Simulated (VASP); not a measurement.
# Mg (P6_3/mmc) in VASP: a series of runs

The runs below take Mg through relaxation of cell and atoms, with PBEsol.

All numbers are computed with VASP 6.6.1; they aren't measurements. Logs are shortened: lines on timing, memory, paths and dates and some standing lists are left out, and cuts for length are marked.

### 1 The cell of the first run

It takes space group P6_3/mmc (No. 194, hexagonal). Conventional cell: a = 3.209 Å, b = 3.209 Å, c = 5.210 Å, α = 90.00°, β = 90.00°, γ = 120.00°. Mg (site symmetry -6m2) has 12 Mg at 3.20 to 3.21 Å within 4.2 Å.

### 2 Relaxation of cell and atoms, PBEsol, target pressure 6 GPa, at which the enthalpy is minimised

File INCAR:

```
SYSTEM = Mg
PREC = Accurate
ENCUT = 600
EDIFF = 1E-7
ISMEAR = -1
SIGMA = 0.1
LREAL = .False.
LASPH = .True.
NELM = 120
ALGO = Normal
ISIF = 3
LWAVE = .False.
LCHARG = .False.
GGA = PS
IBRION = 2
NSW = 100
EDIFFG = -0.01
PSTRESS = 60.0
GGA_COMPAT = .False.
NELMIN = 4
```

File KPOINTS:

```
regular mesh
0
Gamma
  13 13 7
  0 0 0
```

File POSCAR:

```
Mg
1.0
    3.2093000000      0.0000000000      0.0000000000
   -1.6046500000      2.7793353284      0.0000000000
    0.0000000000      0.0000000000      5.2103000000
Mg
2
Direct
    0.3333333333      0.6666666667      0.2500000000
    0.6666666667      0.3333333333      0.7500000000
```

Potentials or basis: VASP PAW PBE potentials, release 64 (Mg).

Launch:

```bash
cat potpaw_PBE.64/Mg/POTCAR > POTCAR
mpirun -np 1 vasp_std > vasp.out
```

OUTCAR:

```text
SYSTEM = Mg
   PREC = Accurate
   ENCUT = 600
   EDIFF = 1E-7
   ISMEAR = -1
   LREAL = .False.
   LASPH = .True.
   NELM = 120
   ISIF = 3
   GGA = PS
   IBRION = 2
   NSW = 100
   EDIFFG = -0.01
   PSTRESS = 60.0
   NELMIN = 4

 ion  position               nearest neighbor table
   1  0.333  0.667  0.250-   2 3.20   2 3.20   2 3.20   2 3.20   2 3.20   2 3.20
   2  0.667  0.333  0.750-   1 3.20   1 3.20   1 3.20   1 3.20   1 3.20   1 3.20

  LATTYP: Found a hexagonal cell.
 ALAT       =     3.2093000000
 C/A-ratio  =     1.6235004518

  Lattice vectors:

 A1 = (   3.2093000000,   0.0000000000,   0.0000000000)
 A2 = (  -1.6046500000,   2.7793353284,   0.0000000000)
 A3 = (   0.0000000000,   0.0000000000,   5.2103000000)

Analysis of symmetry for initial positions (statically):
=====================================================================
 Subroutine PRICEL returns:
 Original cell was already a primitive cell.

 Routine SETGRP: Setting up the symmetry group for a
 hexagonal supercell.

 Subroutine GETGRP returns: Found 24 space group operations
 (whereof 12 operations were pure point group operations)
 out of a pool of 24 trial point group operations.

The static configuration has the point symmetry D_3d.
 The point group associated with its full space group is D_6h.

Analysis of symmetry for dynamics (positions and initial velocities):
=====================================================================
 Subroutine PRICEL returns:
 Original cell was already a primitive cell.

 Routine SETGRP: Setting up the symmetry group for a
 hexagonal supercell.

 Subroutine GETGRP returns: Found 24 space group operations
 (whereof 12 operations were pure point group operations)
 out of a pool of 24 trial point group operations.

The dynamic configuration has the point symmetry D_3d.
 The point group associated with its full space group is D_6h.

 Subroutine INISYM returns: Found 24 space group operations
 (whereof 12 operations are pure point group operations),
 and found     1 'primitive' translations

----------------------------------------------------------------------------------------

                                     Primitive cell

  volume of cell :      46.4744

  direct lattice vectors                    reciprocal lattice vectors
     3.209300000  0.000000000  0.000000000     0.311594429  0.179899127  0.000000000
    -1.604650000  2.779335328  0.000000000     0.000000000  0.359798255  0.000000000
     0.000000000  0.000000000  5.210300000     0.000000000  0.000000000  0.191927528

  length of vectors
     3.209300000  3.209300000  5.210300000     0.359798255  0.359798255  0.191927528

  position of ions in fractional coordinates (direct lattice)
     0.333333333  0.666666667  0.250000000
     0.666666667  0.333333333  0.750000000

  ion indices of the primitive-cell ions
   primitive index   ion index
                 1           1
                 2           2

----------------------------------------------------------------------------------------

 KPOINTS: regular mesh

Automatic generation of k-mesh.
 Grid dimensions read from file:
 generate k-points for:   13   13    7

 Generating k-lattice:

  Cartesian coordinates                     Fractional coordinates (reciprocal lattice)
     0.023968802  0.013838394  0.000000000     0.076923077 -0.000000000  0.000000000
     0.000000000  0.027676789  0.000000000     0.000000000  0.076923077  0.000000000
     0.000000000  0.000000000  0.027418218     0.000000000  0.000000000  0.142857143

  Length of vectors
     0.027676789  0.027676789  0.027418218

  Shift w.r.t. Gamma in fractional coordinates (k-lattice)
     0.000000000  0.000000000  0.000000000

 Subroutine IBZKPT returns following result:
 ===========================================

 Found     84 irreducible k-points:

 Following reciprocal coordinates:
            Coordinates               Weight
  0.000000  0.000000  0.000000      1.000000
  0.076923 -0.000000  0.000000      6.000000
  0.153846  0.000000  0.000000      6.000000
  0.230769 -0.000000  0.000000      6.000000
  0.307692  0.000000  0.000000      6.000000
  0.384615  0.000000  0.000000      6.000000
[... 16 lines left out ...]
  0.076923 -0.000000  0.142857     12.000000
  0.153846  0.000000  0.142857     12.000000
 [... further k-points ...]
   k-points           NKPTS =     84   k-points in BZ     NKDIM =     84   number of bands    NBANDS=      6
   number of dos      NEDOS =    301   number of ions     NIONS =      2
   total plane-waves  NPLWV =  32928
   dimension x,y,z NGX =    28 NGY =   28 NGZ =   42
   dimension x,y,z NGXF=    56 NGYF=   56 NGZF=   84
   ions per type =               2
   NGX,Y,Z   is equivalent  to a cutoff of  14.50, 14.50, 13.40 a.u.
   NGXF,Y,Z  is equivalent  to a cutoff of  29.01, 29.01, 26.80 a.u.
 SYSTEM =  Mg
   PREC   = accura    normal or accurate (medium, high low for compatibility)
   ISTART =      0    job   : 0-new  1-cont  2-samecut
   ICHARG =      2    charge: 1-file 2-atom 10-const
   ISPIN  =      1    spin polarized calculation?
   LNONCOLLINEAR =      F non collinear calculations
   LSORBIT =      F    spin-orbit coupling
   LASPH  =      T    aspherical Exc in radial PAW
   ENCUT  =  600.0 eV  44.10 Ry    6.64 a.u.   6.41  6.41 10.41*2*pi/ulx,y,z
   NELM   =    120;   NELMIN=  4; NELMDL= -5     # of ELM steps
   EDIFF  = 0.1E-06   stopping-criterion for ELM
   LREAL  =      F    real-space projection
   EDIFFG = -.1E-01   stopping-criterion for IOM
   NSW    =    100    number of steps for IOM
   IBRION =      2    ionic relax: 0-MD 1-quasi-New 2-CG
   NFREE  =      1    steps in history (QN), initial steepest desc. (CG)
   ISIF   =      3    stress and relaxation
   ISYM   =      2    0-nonsym 1-usesym 2-fastsym
   POTIM  = 0.5000    time-step for ionic-motion
   TEBEG  =    0.0;   TEEND  =   0.0 temperature during run
   PSTRESS=   60.0 pullay stress
   NELECT =       4.0000    total number of electrons
   NUPDOWN=      -1.0000    fix difference up-down
   EMIN   =  10.00;   EMAX   =-10.00  energy-range for DOS
   EFERMI =   0.00;   METHOD = LEGACY
   ISMEAR =    -1;   SIGMA  =   0.10  broadening in eV -4-tet -1-fermi 0-gaus
   EFERMI_NEDOS =   21; number of points for ismear=-14 and -15
   IALGO  =     38    algorithm
   IMIX   =      4    mixing-type and parameters
     AMIX     =   0.40;   BMIX     =  1.00
     AMIX_MAG =   1.60;   BMIX_MAG =  1.00
  volume/ion in A,a.u.               =      23.24       156.81
  Fermi-wavevector in a.u.,A,eV,Ry     =   0.722809  1.365911  7.108401  0.522453
  Thomas-Fermi vector in A             =   1.812866
   LORBIT       =      0    0 simple, 1 ext, 2 COOP (PROOUT), +10 PAW based schemes
   GGA     = PS    functional components
   LHFCALC =     F    Hartree Fock is set to
   AEXX    =    0.0000 exact exchange contribution
   IVDW    =     0    specifies the selected vdW correction
   LEPSILON=     F    determine dielectric tensor
   LRPA    =     F    only Hartree local field effects (RPA)
 conjugate gradient relaxation of ions
 non-spin polarized calculation
  energy-cutoff  :      600.00
  volume of cell :       46.47
 maximum number of plane-waves:      1569
 NGX is ok and might be reduce to    28

--------------------------------------- Ionic step        1  -------------------------------------------

 number of electron       4.0000000 magnetization

 Free energy of the ion-electron system (eV)
  ---------------------------------------------------
  ext. energy  EPLUGINS =         0.00000000
  ---------------------------------------------------
  free energy    TOTEN  =        -3.45151992 eV

  energy without entropy =       -3.41903953  energy(sigma->0) =       -3.43527973

------------------------ aborting loop because EDIFF is reached ----------------------------------------

  FORCE on cell =-STRESS in cart. coord.  units (eV):
  Direction    XX          YY          ZZ          XY          YZ          ZX
  --------------------------------------------------------------------------------------
  -------------------------------------------------------------------------------------
  Total       -0.3003139     -0.3003139     -0.3593644      0.0000000      0.0000000     -0.0000000
  in kB      -10.3531379    -10.3531379    -12.3888693      0.0000000      0.0000000     -0.0000000
  external PRESSURE =     -71.0317150 kB  Pullay stress =      60.0000000 kB
[... 137 lines left out ...]
  enthalpy is  TOTEN    =        -1.8780739876 eV   P V=        1.4897992509

--------------------------------------- Ionic step        5  -------------------------------------------

 number of electron       4.0000000 magnetization

 Free energy of the ion-electron system (eV)
  ---------------------------------------------------
  ext. energy  EPLUGINS =         0.00000000
  ---------------------------------------------------
  free energy    TOTEN  =        -3.36788229 eV

  energy without entropy =       -3.33857599  energy(sigma->0) =       -3.35322914

 E-fermi :   3.4057     XC(G=0):  -8.9959

 val. band max:        3.3524414184   @ k =   0.3077   0.3077   0.1429
 cond. band min:       3.4297015045   @ k =   0.3077   0.2308   0.0000
 fundamental gap:      0.0772600861
 Fermi energy:         3.4056538770

 k-point     1 :       0.0000    0.0000    0.0000
  band No.  band energies     occupation
      1      -4.1898      2.00000
      2       1.4835      2.00000
      3       2.1915      1.99999
      4      15.1045      0.00000
      5      15.1045      0.00000
      6      15.5162      0.00000

 k-point     2 :       0.0769   -0.0000    0.0000
  band No.  band energies     occupation
      1      -4.0620      2.00000
      2       1.5981      2.00000
      3       2.3138      1.99996
      4      12.9734      0.00000
      5      14.0742      0.00000
      6      14.8860      0.00000
[... 190 lines left out ...]
 k-point    24 :       0.1538    0.0000    0.1429
  band No.  band energies     occupation
      1      -3.5537      2.00000
      2       0.7192      2.00000
      3       4.1059      0.00182
      4      10.5620      0.00000
      5      13.1567      0.00000
      6      13.4427      0.00000

 [... further k-points ...]
[... 5 lines left out ...]
  --------------------------------------------------------------------------------------
  -------------------------------------------------------------------------------------
  Total        1.4885438      1.4885438      1.4889354      0.0000000      0.0000000      0.0000000
  in kB       59.9496948     59.9496948     59.9654691      0.0000000      0.0000000      0.0000000
  external PRESSURE =      -0.0450471 kB  Pullay stress =      60.0000000 kB
[... 17 lines left out ...]
  FREE ENERGIE OF THE ION-ELECTRON SYSTEM (eV)
  ---------------------------------------------------
  free  energy   TOTEN  =        -3.3678822861 eV

  energy  without entropy=       -3.3385759905  energy(sigma->0) =       -3.35322914

  enthalpy is  TOTEN    =        -1.8780894573 eV   P V=        1.4897928287

 reached required accuracy - stopping structural energy minimisation
```

Run time: 69 s. Hardware: 1 thread of Intel Xeon (Emerald Rapids), shared host; peak memory 0.2 GiB.

Results:

```yaml
Free_energy: -3.3679 eV
Relaxed_volume: 19.89 Å³/atom
Relaxed_cell: a = 3.052 Å, b = 3.052 Å, c = 4.932 Å, α = 90.00°, β = 90.00°, γ = 120.00°
Space_group_after_relaxing_to_0.1_Å: P6_3/mmc (No. 194)
Energy_change_on_relaxing_the_run_minimises_the_enthalpy: +41.8 meV/atom
Ionic_steps: 5
Pressure_after_relaxing: 6.0 GPa
Band_gap_on_the_k_mesh: zero (bands 2 and 3 overlap by 2.37 eV)
```

The path:
```
step  energy change (eV)  largest force (eV/Å)  pressure (GPa)  volume (Å³)
   1              0.0000                0.0000           -1.10        46.47
   2              0.0799                0.0000            5.84        39.88
   3              0.0837                0.0000            5.99        39.78
   4              0.0836                0.0000            5.99        39.78
   5              0.0836                0.0000            6.00        39.78
```

Final structure:
```
Mg
1.0
     3.05182    0.00000    0.00000
    -1.52591    2.64296    0.00000
     0.00000    0.00000    4.93214
Mg
2
Direct
  0.33333 0.66667 0.25000
  0.66667 0.33333 0.75000
```

Caveat: the cell is relaxed towards a set pressure, so the run minimises the enthalpy, not the energy; the PAW data sets were made with another functional, which shifts forces and pressure a little.

### 3 Relaxation of cell and atoms, PBEsol

File INCAR:

```
ALGO = Normal
EDIFF = 1E-7
EDIFFG = -0.01
ENCUT = 600
GGA = PS
GGA_COMPAT = F
IBRION = 2
ISIF = 3
ISMEAR = -1
LASPH = T
LCHARG = F
LREAL = F
LWAVE = F
NELM = 120
NELMIN = 4
NSW = 100
PREC = Accurate
SIGMA = 0.1
```

File KPOINTS:

```
k-points
0
Gamma
  13 13 7
```

POSCAR is that of step 2.

Potentials or basis: VASP PAW PBE potentials, release 64 (Mg).

Launch:

```bash
cat potpaw_PBE.64/Mg/POTCAR > POTCAR
mpirun -np 1 vasp_std > vasp.out
```

Run time: 58 s. Hardware: 1 thread of Intel Xeon 8481C, shared host; peak memory 0.2 GiB.

It converged, with:

```yaml
Free_energy: -3.4567 eV
Relaxed_volume: 22.51 Å³/atom
Relaxed_cell: a = 3.179 Å, b = 3.179 Å, c = 5.145 Å, α = 90.00°, β = 90.00°, γ = 120.00°
Space_group_after_relaxing_to_0.1_Å: P6_3/mmc (No. 194)
Energy_gained_by_relaxing: 2.6 meV/atom
Ionic_steps: 5
Pressure_after_relaxing: 0.0 GPa
Band_gap_on_the_k_mesh: zero (bands 2 and 3 overlap by 2.35 eV)
```

Stress tensor (GPa, compression positive):
```
 0.05  0.00  0.00
 0.00  0.05  0.00
 0.00  0.00 -0.04
```

The path:
| step | energy change (eV) | largest force (eV/Å) | pressure (GPa) | volume (Å³) |
| --- | --- | --- | --- | --- |
| 1 | 0.0000 | 0.0000 | -1.10 | 46.47 |
| 2 | -0.0048 | 0.0000 | -0.30 | 45.41 |
| 3 | -0.0051 | 0.0000 | 0.00 | 45.05 |
| 4 | -0.0051 | 0.0000 | 0.02 | 45.02 |
| 5 | -0.0051 | 0.0000 | 0.02 | 45.02 |

Final structure:
```
Mg
1.0
     3.17877    0.00000    0.00000
    -1.58938    2.75289    0.00000
     0.00000    0.00000    5.14490
Mg
2
Direct
  0.33333 0.66667 0.25000
  0.66667 0.33333 0.75000
```

Levels at points of the mesh, in eV from the Fermi level:
```tsv
k point	band 1	band 2	band 3	band 4	band 5	band 6
(0.00, 0.00, 0.00)	-7.04	-1.73	-1.24	10.98	10.98	11.13
```

Caveat: the PAW data sets were made with another functional, which shifts forces and pressure a little.

The gap in the log of VASP goes by the Fermi energy; the results here count the filled bands.